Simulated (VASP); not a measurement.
# Mg9O8 (a cell with a defect) in VASP: single point with PBE+D3(BJ)

Aim: the single point of Mg9O8 (a cell with a defect) with PBE+D3(BJ).

Everything below comes from runs of VASP 6.6.1. Logs are shortened: lines on timing, memory, paths and dates and some standing lists are left out, and cuts for length are marked.

## Step 1: The cell of the first run

The cell holds a defect, 17 atoms: a = 5.769 Å, b = 5.769 Å, c = 5.769 Å, α = 60.00°, β = 60.00°, γ = 60.00°.

## Step 2: Single point, PBE+D3(BJ)

INCAR

```
SYSTEM = Mg9O8
PREC = Accurate
ENCUT = 520
EDIFF = 1E-6
ISMEAR = -1
SIGMA = 0.05
LREAL = .False.
LASPH = .True.
NELM = 120
ALGO = Normal
ISIF = 2
LWAVE = .False.
LCHARG = .False.
GGA = PE
IVDW = 12
NBANDS = 47
GGA_COMPAT = .False.
```

KPOINTS

```
Automatic mesh
0
Gamma
  2 2 2
  0 0 0
```

POSCAR

```
Mg9O8
1.0
    0.0000000000      4.0790000000      4.0790000000
    4.0790000000      0.0000000000      4.0790000000
    4.0790000000      4.0790000000      0.0000000000
Mg O
9 8
Direct
   -0.0030768571     -0.0157885511      0.0322494484
   -0.0033068154     -0.0154860260      0.4858008090
   -0.0089187301      0.5194718068     -0.0062097328
    0.0980288061      0.2919836970      0.5548260603
    0.4980161804      0.0276381466     -0.0128796274
    0.5216311596      0.0517360873      0.4627851189
    0.4557392743      0.5266345918      0.0324232655
    0.4560467026      0.5263009316      0.4845666830
    0.7585885021      0.6283472665      0.5565490316
    0.2643560922      0.2483617308      0.2176507722
    0.2650541799      0.2475388576      0.7689107624
    0.2689615102      0.7988891885      0.2158232410
    0.2600215739      0.7876506497      0.7257754352
    0.7501453788      0.2787612160      0.2348139250
    0.7333974013      0.2610693797      0.7515496445
    0.7186014955      0.7920775925      0.2178358666
    0.7180182643      0.7929937485      0.7707025006
```

Potentials or basis: VASP PAW PBE potentials, release 64 (Mg, O).

Started as:

```
$ cat potpaw_PBE.64/Mg/POTCAR potpaw_PBE.64/O/POTCAR > POTCAR
$ mpirun -np 1 vasp_std > vasp.out
```

OUTCAR:

```text
SYSTEM = Mg9O8
   PREC = Accurate
   ENCUT = 520
   EDIFF = 1E-6
   ISMEAR = -1
   LREAL = .False.
   LASPH = .True.
   NELM = 120
   ISIF = 2
   GGA = PE
   IVDW = 12
 IVDW          = 12

 ion  position               nearest neighbor table
   1  0.997  0.984  0.032-  12 1.89  16 1.96  14 2.05  13 2.08  11 2.17  15 2.22   4 2.37   2 2.62
                             6 2.63   7 2.64   9 2.78   3 2.82   5 2.89   5 2.90   3 2.97   7 3.13
   2  0.997  0.985  0.486-  12 1.89  17 1.96  14 2.05  13 2.08  10 2.17  15 2.21   4 2.37   1 2.62
                             6 2.63   8 2.65   9 2.77   3 2.81   5 2.90   5 2.90   3 2.97   8 3.12
   3  0.991  0.519  0.994-  14 1.96  17 2.03  16 2.04  11 2.04  10 2.04  13 2.19   2 2.81   1 2.82
                             8 2.82   7 2.82   5 2.88   5 2.89   7 2.96   8 2.97   1 2.97   2 2.97
   4  0.098  0.292  0.555-  11 1.77  10 1.77  15 1.88   9 1.95   6 2.06   1 2.37   2 2.37  13 2.38
                             8 2.77   7 2.77   3 3.08   3 3.08   8 3.41   7 3.41   5 3.51   5 3.51
   5  0.498  0.028  0.987-  17 1.84  11 1.84  10 1.84  16 1.84  12 1.87  15 1.91   3 2.88   6 2.89
                             3 2.89   8 2.89   7 2.89   6 2.89   1 2.89   2 2.90   2 2.90   1 2.90
   6  0.522  0.052  0.463-  14 1.86   9 2.05   4 2.06  11 2.07  10 2.07  17 2.08  16 2.08  13 2.14
                             7 2.63   8 2.63   1 2.63   2 2.63   5 2.89   5 2.89   2 3.17   1 3.17
   7  0.456  0.527  0.032-  12 1.89  10 1.95  14 2.04  13 2.07  17 2.16  15 2.23   9 2.36   8 2.61
                             6 2.63   1 2.64   4 2.77   3 2.82   5 2.89   5 2.90   3 2.96   1 3.13
   8  0.456  0.526  0.485-  12 1.89  11 1.95  14 2.05  13 2.08  16 2.16  15 2.22   9 2.36   7 2.61
                             6 2.63   2 2.65   4 2.77   3 2.82   5 2.89   5 2.90   3 2.97   2 3.12
   9  0.759  0.628  0.557-  17 1.77  16 1.77  15 1.88   4 1.95   6 2.05  13 2.35   7 2.36   8 2.36
                             2 2.77   1 2.78   3 3.08   3 3.09   1 3.42   2 3.42   5 3.50   5 3.50
  10  0.264  0.248  0.218-   4 1.77   5 1.84   7 1.95   3 2.04   6 2.07   2 2.17
  11  0.265  0.248  0.769-   4 1.77   5 1.84   8 1.95   3 2.04   6 2.07   1 2.17
  12  0.269  0.799  0.216-   5 1.87   7 1.89   2 1.89   1 1.89   8 1.89
  13  0.260  0.788  0.726-   7 2.07   8 2.08   1 2.08   2 2.08   6 2.14   3 2.19   9 2.35   4 2.38

  14  0.750  0.279  0.235-   6 1.86   3 1.96   7 2.04   1 2.05   8 2.05   2 2.05
  15  0.733  0.261  0.752-   4 1.88   9 1.88   5 1.91   2 2.21   1 2.22   8 2.22   7 2.23
  16  0.719  0.792  0.218-   9 1.77   5 1.84   1 1.96   3 2.04   6 2.08   8 2.16
  17  0.718  0.793  0.771-   9 1.77   5 1.84   2 1.96   3 2.03   6 2.08   7 2.16

  LATTYP: Found a face centered cubic cell.
 ALAT       =     8.1580000000

  Lattice vectors:

 A1 = (   0.0000000000,   4.0790000000,   4.0790000000)
 A2 = (   4.0790000000,   0.0000000000,   4.0790000000)
 A3 = (   4.0790000000,   4.0790000000,   0.0000000000)

Analysis of symmetry for initial positions (statically):
=====================================================================
 Subroutine PRICEL returns:
 Original cell was already a primitive cell.

 Routine SETGRP: Setting up the symmetry group for a
 face centered cubic supercell.

[... 148 lines left out ...]
   IALGO  =     38    algorithm
   IMIX   =      4    mixing-type and parameters
     AMIX     =   0.40;   BMIX     =  1.00
     AMIX_MAG =   1.60;   BMIX_MAG =  1.00
  volume/ion in A,a.u.               =       7.98        53.88
  Fermi-wavevector in a.u.,A,eV,Ry     =   1.287338  2.432715 22.548092  1.657238
  Thomas-Fermi vector in A             =   2.419358
   LORBIT       =      0    0 simple, 1 ext, 2 COOP (PROOUT), +10 PAW based schemes
   GGA     = PE    functional components
   LHFCALC =     F    Hartree Fock is set to
   AEXX    =    0.0000 exact exchange contribution
   IVDW    =    12    specifies the selected vdW correction
   LEPSILON=     F    determine dielectric tensor
   LRPA    =     F    only Hartree local field effects (RPA)
 non-spin polarized calculation
  energy-cutoff  :      520.00
  volume of cell :      135.73
 maximum number of plane-waves:      3695
 NGX is ok and might be reduce to    48

 number of electron      65.9999994 magnetization

 Free energy of the ion-electron system (eV)
  ---------------------------------------------------
  ext. energy  EPLUGINS =         0.00000000
  ---------------------------------------------------
  free energy    TOTEN  =       -76.35136223 eV

  energy without entropy =      -76.34657323  energy(sigma->0) =      -76.34896773

 E-fermi :  11.3579     XC(G=0): -11.8946

 val. band max:       11.1598465563   @ k =   0.5000   0.5000   0.0000
 cond. band min:      11.5515802532   @ k =   0.0000   0.0000   0.0000
 fundamental gap:      0.3917336968
 Fermi energy:        11.3578543605

 k-point     1 :       0.0000    0.0000    0.0000
  band No.  band energies     occupation
      1     -13.5651      2.00000
      2     -12.2587      2.00000
      3     -12.0654      2.00000
      4     -11.8368      2.00000
      5     -11.8140      2.00000
      6     -11.8070      2.00000
[... 373 lines left out ...]
     44      16.3367      0.00000
     45      16.5434      0.00000
 [bands above 45 left out]

------------------------ aborting loop because EDIFF is reached ----------------------------------------

 Edisp (eV)   -6.25252

 E8    (eV) :    -2.4840

  FORCE on cell =-STRESS in cart. coord.  units (eV):
  Direction    XX          YY          ZZ          XY          YZ          ZX
  --------------------------------------------------------------------------------------
  -------------------------------------------------------------------------------------
  Total      61.10213    61.04743    50.28031    -6.18468     0.05329    -0.01922
  in kB     721.23341   720.58772   593.49547   -73.00234     0.62905    -0.22686
  external pressure =      678.44 kB  Pullay stress =        0.00 kB

 VOLUME and BASIS-vectors are now :
 -----------------------------------------------------------------------------
  energy-cutoff  :      520.00
  volume of cell :      135.73
      direct lattice vectors                 reciprocal lattice vectors
     0.000000000  4.079000000  4.079000000    -0.122579063  0.122579063  0.122579063
     4.079000000  0.000000000  4.079000000     0.122579063 -0.122579063  0.122579063
     4.079000000  4.079000000  0.000000000     0.122579063  0.122579063 -0.122579063

 POSITION                                       TOTAL-FORCE (eV/Angst)
 -----------------------------------------------------------------------------------
      4.14614      4.19799      8.08105         0.024776      0.012735      0.007825
      5.99741      6.04709      8.08134        -0.013099     -0.023720      0.006062
      6.17260      8.09629      6.16155         0.000811      0.002965     -0.013755
      3.45414      2.66300      1.59086         0.118595     -0.123469      0.034106
      4.13920      6.05787      2.14414        -0.011009      0.002965     -0.030410
      2.09873      4.01543      2.33877        -0.006372      0.009367     -0.014973
[... 9 lines left out ...]
      4.11944      3.81973      6.16206        -0.014409     -0.026874      0.047152
      6.37832      6.07249      6.16342         0.025511      0.018519      0.036289
 -----------------------------------------------------------------------------------
    total drift:                               -0.000209      0.000205      0.000627

  FREE ENERGIE OF THE ION-ELECTRON SYSTEM (eV)
  ---------------------------------------------------
  free  energy   TOTEN  =       -82.6038776353 eV

  energy  without entropy=      -82.5990886374  energy(sigma->0) =      -82.60148314
```

OSZICAR:

```text
N       E                     dE             d eps       ncg     rms          rms(c)
DAV:   1     0.360234608251E+03    0.36023E+03   -0.34047E+04   776   0.131E+03
DAV:   2    -0.696652394233E+02   -0.42990E+03   -0.41641E+03   972   0.288E+02
DAV:   3    -0.919665912153E+02   -0.22301E+02   -0.22202E+02   928   0.665E+01
DAV:   4    -0.921152402029E+02   -0.14865E+00   -0.14854E+00   913   0.601E+00
DAV:   5    -0.921160703096E+02   -0.83011E-03   -0.83001E-03   900   0.457E-01    0.225E+01
DAV:   6    -0.768116412201E+02    0.15304E+02   -0.52969E+01   921   0.349E+01    0.608E+00
DAV:   7    -0.765303772841E+02    0.28126E+00   -0.20846E+00   880   0.663E+00    0.400E+00
DAV:   8    -0.763640141475E+02    0.16636E+00   -0.29942E-01   920   0.299E+00    0.923E-01
DAV:   9    -0.763510674580E+02    0.12947E-01   -0.33940E-02   944   0.113E+00    0.245E-01
DAV:  10    -0.763514459739E+02   -0.37852E-03   -0.13734E-02   857   0.549E-01    0.156E-01
DAV:  11    -0.763513499229E+02    0.96051E-04   -0.22572E-03   928   0.281E-01    0.515E-02
DAV:  12    -0.763513569748E+02   -0.70519E-05   -0.23970E-04   865   0.901E-02    0.190E-02
DAV:  13    -0.763513621241E+02   -0.51493E-05   -0.52572E-05   920   0.363E-02    0.680E-03
DAV:  14    -0.763513622281E+02   -0.10408E-06   -0.46802E-06   889   0.142E-02
   1 F= -.82603878E+02 E0= -.82601483E+02  d E =-.478900E-02
```

stdout:

```text
POSCAR found type information on POSCAR MgO
 POSCAR found :  2 types and      17 ions
 scaLAPACK will be used
 -----------------------------------------------------------------------------
|                                                                             |
|                                                                             |
|     You have a (more or less) 'large supercell' and for larger cells it     |
|     might be more efficient to use real-space projection operators.         |
|     Therefore, try LREAL= Auto in the INCAR file.                           |
|     Mind: For very accurate calculation, you might also keep the            |
|     reciprocal projection scheme (i.e. LREAL=.FALSE.).                      |
|                                                                             |
 -----------------------------------------------------------------------------

 LDA part: xc-table for (Slater+PW92), standard interpolation
 POSCAR, INCAR and KPOINTS ok, starting setup
 FFT: planning ... GRIDC
 FFT: planning ... GRID_SOFT
 FFT: planning ... GRID
 WAVECAR not read
 entering main loop
```

Run time: 98 s. Hardware: 1 thread of Intel Xeon 8481C, shared host; peak memory 0.33 GiB.

What came out:

```yaml
Free_energy: -82.6039 eV
Pressure: 67.8 GPa
Largest_force: 0.175 eV/Å
Band_gap_on_the_k_mesh: 0.39 eV
Dispersion_energy_per_atom: -0.368 eV
```

Forces in eV/Å, atoms in the order of the input:
```
Mg   0.025  0.013  0.008
Mg  -0.013 -0.024  0.006
Mg   0.001  0.003 -0.014
Mg   0.119 -0.123  0.034
Mg  -0.011  0.003 -0.030
Mg  -0.006  0.009 -0.015
Mg   0.016  0.027 -0.001
Mg  -0.027 -0.018 -0.002
Mg  -0.125  0.109 -0.005
O   -0.034 -0.030  0.015
O    0.035  0.033  0.015
O    0.001  0.000 -0.067
O   -0.003  0.002  0.014
O    0.004 -0.001  0.014
O    0.007  0.006 -0.054
O   -0.014 -0.027  0.047
O    0.026  0.019  0.036
```

Stress tensor (GPa, compression positive):
```
72.12 -7.30 -0.02
-7.30 72.06  0.06
-0.02  0.06 59.35
```

Caveat: the k points lie up to 0.67 Å⁻¹ apart.
